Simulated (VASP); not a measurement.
Runs of VASP 6.6.1 on Ho3F2. The structure is that of space group Pm-3m (No. 221), or close to it. The cells are those of the table. The cell was generated, and may not be a known phase.

```tsv
task	cell	k mesh	gap on the mesh (eV)	pressure (GPa)	relaxed volume (Å³/atom)
single point	a = 4.830 Å, 5 atoms	4 × 4 × 4	none	(a)	-
single point	a = 4.855 Å, 5 atoms	8 × 8 × 8	none	0.3	-
relaxation of cell and atoms	relaxed from a = 4.605 Å, 5 atoms	4 × 4 × 4	none	0.3	22.64
relaxation of cell and atoms	relaxed from a = 4.830 Å, 5 atoms	8 × 8 × 8	none	0.0	23.09
single point	a = 4.605 Å, 5 atoms	4 × 4 × 4	none	8.6	-
```

Alike in all rows: level PBE; potentials or basis VASP PAW PBE potentials, release 64 (Ho_3, F), 4f in core; no spin polarisation; cutoff (eV) 600; smearing gaussian 0.1 eV.

Fill in the values left out.

(a) 0.4.

Caveats: spin-orbit coupling is left out, which moves the levels of the heavy elements; the 4f electrons are frozen in the core, so they carry no moment and show no levels; the run has no spin polarisation; the volume moved by over 15 % at a fixed basis, so the end points are rough (at least some runs); the cell stands under pressure (at least some runs).

A k mesh can miss the band edges, and the runs leave out spin-orbit coupling on Ho.

A gap of «none» marks levels without a gap at the run's occupations.

Wall-clock times with 5 atoms in the input: PBE single point (3 runs), 29 to 82 s each; PBE cell relaxation (2 runs), 50 s to 3.9 min each. They ran on one MPI rank of Intel Xeon Platinum 8488C (Sapphire Rapids). Launch command: `mpirun -np 1 vasp_std > vasp.out`. The times give a sense of scale, and aren't a controlled comparison. The hosts were shared with other jobs.
